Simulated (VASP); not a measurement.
# CdS (P6_3mc) in VASP: notebook, part 2 of 2

VASP 6.6.1. Earlier steps stand in the parts before.

### Step 3. Single point, r2SCAN, non-collinear spin, zero start, spin-orbit coupling

This run uses another cell than the first one, of 26.13 Å³/atom.

POSCAR

```
CdS
1.0
    4.2046115259      0.0000000000      0.0000000000
   -2.1023057629      3.6413003944      0.0000000000
    0.0000000000      0.0000000000      6.8256549035
Cd S
2 2
Direct
    0.6666666667      0.3333333333      0.5000000000
    0.3333333333      0.6666666667      0.0000000000
    0.6666666667      0.3333333333      0.8750000000
    0.3333333333      0.6666666667      0.3750000000
```

INCAR.step1

```
ALGO = Normal
EDIFF = 1E-5
ENCUT = 550
GGA = PE
GGA_COMPAT = False
ISMEAR = -1
LASPH = True
LCHARG = False
LREAL = False
LSORBIT = True
LWAVE = True
MAGMOM = 0 0 0 0 0 0 0 0 0 0 0 0
NBANDS = 50
NELM = 200
PREC = Accurate
SIGMA = 0.05
```

INCAR.step2

```
ALGO = Normal
EDIFF = 1E-6
ENCUT = 550
GGA_COMPAT = False
ISIF = 2
ISMEAR = -1
ISTART = 1
LASPH = True
LCHARG = False
LMIXTAU = True
LORBIT = 11
LORBMOM = True
LREAL = False
LSORBIT = True
LWAVE = False
MAGMOM = 0 0 0 0 0 0 0 0 0 0 0 0
METAGGA = R2SCAN
NBANDS = 50
NELM = 200
PREC = Accurate
SIGMA = 0.05
```

KPOINTS

```
k-points
0
Gamma
  7 7 4
```

Potentials or basis: VASP PAW PBE potentials, release 64 (Cd, S).

Command:

```
cat potpaw_PBE.64/Cd/POTCAR potpaw_PBE.64/S/POTCAR > POTCAR
cp INCAR.step1 INCAR
mpirun -np 1 vasp_ncl > vasp.out
cp INCAR.step2 INCAR
mpirun -np 1 vasp_ncl > vasp.out
```

OUTCAR:

```text
EDIFF = 1E-6
   ENCUT = 550
   ISIF = 2
   ISMEAR = -1
   ISTART = 1
   LASPH = True
   LORBIT = 11
   LREAL = False
   LSORBIT = True
   METAGGA = R2SCAN
   NELM = 200
   PREC = Accurate

 ion  position               nearest neighbor table
   1  0.667  0.333  0.500-   3 2.56   4 2.57   4 2.57   4 2.57
   2  0.333  0.667  0.000-   4 2.56   3 2.57   3 2.57   3 2.57
   3  0.667  0.333  0.875-   1 2.56   2 2.57   2 2.57   2 2.57
   4  0.333  0.667  0.375-   2 2.56   1 2.57   1 2.57   1 2.57

  LATTYP: Found a hexagonal cell.
 ALAT       =     4.2046115259
 C/A-ratio  =     1.6233734939

  Lattice vectors:

 A1 = (   4.2046115259,   0.0000000000,   0.0000000000)
 A2 = (  -2.1023057629,   3.6413003944,   0.0000000000)
 A3 = (   0.0000000000,   0.0000000000,   6.8256549035)

Analysis of symmetry for initial positions (statically):
=====================================================================
 Subroutine PRICEL returns:
 Original cell was already a primitive cell.

 Routine SETGRP: Setting up the symmetry group for a
 hexagonal supercell.

 Subroutine GETGRP returns: Found 12 space group operations
 (whereof  6 operations were pure point group operations)
 out of a pool of 24 trial point group operations.

The static configuration has the point symmetry C_3v.
 The point group associated with its full space group is C_6v.

Analysis of symmetry for dynamics (positions and initial velocities):
=====================================================================
 Subroutine PRICEL returns:
 Original cell was already a primitive cell.

 Routine SETGRP: Setting up the symmetry group for a
 hexagonal supercell.

 Subroutine GETGRP returns: Found 12 space group operations
 (whereof  6 operations were pure point group operations)
 out of a pool of 24 trial point group operations.

The dynamic configuration has the point symmetry C_3v.
 The point group associated with its full space group is C_6v.

[... 1445 lines left out ...]
           -0.000  -0.000  -0.000

 orbital moment (y)

 # of ion     p       d       tot
 ----------------------------------------
  1        -0.000  -0.000  -0.000
  2         0.000   0.000   0.000
  3        -0.000   0.000  -0.000
  4         0.000   0.000   0.000
 ----------------------------------------
           -0.000   0.000   0.000

 orbital moment (z)

 # of ion     p       d       tot
 ----------------------------------------
  1         0.000   0.000   0.000
  2         0.000   0.000   0.000
  3         0.000   0.000   0.000
  4         0.000   0.000   0.000
 ----------------------------------------
            0.000   0.000   0.000

 Spin-Orbit-Coupling matrix elements

 Ion:    1  E_soc:     -0.0531638
 l=   1
     0.0000000    -0.0020855    -0.0020760
    -0.0020855     0.0000000    -0.0020855
    -0.0020760    -0.0020855     0.0000000
 l=   2
     0.0000000    -0.0013491     0.0000000    -0.0013491    -0.0054397
    -0.0013491     0.0000000    -0.0040801    -0.0013384    -0.0013491
     0.0000000    -0.0040801     0.0000000    -0.0040801     0.0000000
    -0.0013491    -0.0013384    -0.0040801     0.0000000    -0.0013491
    -0.0054397    -0.0013491     0.0000000    -0.0013491     0.0000000
 l=   3
     0.0000000     0.0000000     0.0000000     0.0000000     0.0000000     0.0000000     0.0000000
     0.0000000     0.0000000     0.0000000     0.0000000     0.0000000     0.0000000     0.0000000
     0.0000000     0.0000000     0.0000000     0.0000000     0.0000000     0.0000000     0.0000000
     0.0000000     0.0000000     0.0000000     0.0000000     0.0000000     0.0000000     0.0000000
[... 49 lines left out ...]
 l=   2
     0.0000000     0.0000000     0.0000000     0.0000000     0.0000000
     0.0000000     0.0000000     0.0000000     0.0000000     0.0000000
     0.0000000     0.0000000     0.0000000     0.0000000     0.0000000
     0.0000000     0.0000000     0.0000000     0.0000000     0.0000000
     0.0000000     0.0000000     0.0000000     0.0000000     0.0000000
 l=   3
     0.0000000     0.0000000     0.0000000     0.0000000     0.0000000     0.0000000     0.0000000
     0.0000000     0.0000000     0.0000000     0.0000000     0.0000000     0.0000000     0.0000000
     0.0000000     0.0000000     0.0000000     0.0000000     0.0000000     0.0000000     0.0000000
     0.0000000     0.0000000     0.0000000     0.0000000     0.0000000     0.0000000     0.0000000
     0.0000000     0.0000000     0.0000000     0.0000000     0.0000000     0.0000000     0.0000000
     0.0000000     0.0000000     0.0000000     0.0000000     0.0000000     0.0000000     0.0000000
     0.0000000     0.0000000     0.0000000     0.0000000     0.0000000     0.0000000     0.0000000

 total charge

# of ion       s       p       d       tot
------------------------------------------
    1        0.394   0.291   9.582  10.268
    2        0.394   0.291   9.582  10.268
    3        1.312   2.411   0.000   3.723
    4        1.312   2.411   0.000   3.723
--------------------------------------------------
tot          3.412   5.405  19.165  27.982

 magnetization (x)

# of ion       s       p       d       tot
------------------------------------------
    1        0.000   0.000  -0.000   0.000
    2        0.000   0.000   0.000   0.000
    3       -0.000   0.000   0.000   0.000
    4        0.000  -0.000   0.000  -0.000
--------------------------------------------------
tot          0.000   0.000   0.000   0.000

 magnetization (y)

# of ion       s       p       d       tot
------------------------------------------
    1        0.000   0.000   0.000   0.000
    2        0.000   0.000   0.000   0.000
    3        0.000   0.000   0.000   0.000
    4        0.000   0.000   0.000   0.000
--------------------------------------------------
tot          0.000   0.000   0.000   0.000

 magnetization (z)

# of ion       s       p       d       tot
------------------------------------------
    1        0.000   0.000   0.000   0.000
    2        0.000  -0.000   0.000  -0.000
    3       -0.000   0.000   0.000   0.000
    4       -0.000   0.000   0.000   0.000
--------------------------------------------------
tot          0.000   0.000   0.000   0.000
```

OSZICAR.step1:

```text
N       E                     dE             d eps       ncg     rms          rms(c)
DAV:   1     0.264767732459E+03    0.26477E+03   -0.17775E+04  3200   0.138E+03
DAV:   2     0.410347124664E+01   -0.26066E+03   -0.25068E+03  3556   0.341E+02
DAV:   3    -0.132030349057E+02   -0.17307E+02   -0.17171E+02  3706   0.857E+01
DAV:   4    -0.134541525075E+02   -0.25112E+00   -0.25068E+00  3686   0.982E+00
DAV:   5    -0.134585660216E+02   -0.44135E-02   -0.44126E-02  3780   0.129E+00    0.105E+01
DAV:   6    -0.123712201651E+02    0.10873E+01   -0.19428E+00  3856   0.146E+01    0.832E+00
DAV:   7    -0.123597642528E+02    0.11456E-01   -0.76544E-01  3490   0.483E+00    0.404E+00
DAV:   8    -0.123572552915E+02    0.25090E-02   -0.92425E-02  3522   0.304E+00    0.678E-01
DAV:   9    -0.123550647681E+02    0.21905E-02   -0.11912E-02  3768   0.135E+00    0.332E-01
DAV:  10    -0.123554543202E+02   -0.38955E-03   -0.17243E-03  3490   0.250E-01    0.106E-01
DAV:  11    -0.123557173595E+02   -0.26304E-03   -0.73300E-04  3524   0.271E-01    0.737E-02
DAV:  12    -0.123557538919E+02   -0.36532E-04   -0.23049E-04  3424   0.124E-01    0.224E-02
DAV:  13    -0.123557551241E+02   -0.12323E-05   -0.12694E-05  3026   0.252E-02
   1 F= -.12355755E+02 E0= -.12355755E+02  d E =-.408043E-06  mag=     0.0000    -0.0000     0.0000
```

Wall time 30 min (1 thread of Intel Xeon Platinum 8259CL at 2.50GHz (Skylake/Cascade Lake), shared host); peak memory 0.69 GiB.

Results:

```yaml
Free_energy: -59.4268 eV
Pressure: -1.4 GPa
Largest_force: 0.064 eV/Å
Net_moment: 0.00 μB per cell
Valence_electrons_inside_the_program's_atomic_spheres: Cd 10.27; S 3.72
```

Forces in eV/Å, atoms in the order of the input:
```
Cd   0.000  0.000 -0.064
Cd   0.000  0.000 -0.064
S    0.000  0.000  0.064
S    0.000  0.000  0.064
```

Moments on the atoms (μB; x, y, z):
```
Cd  0.00 0.00 0.00
Cd  0.00 0.00 0.00
S   0.00 0.00 0.00
S   0.00 0.00 0.00
```

Caveat: the PAW data sets were made with another functional, which shifts forces and pressure a little.
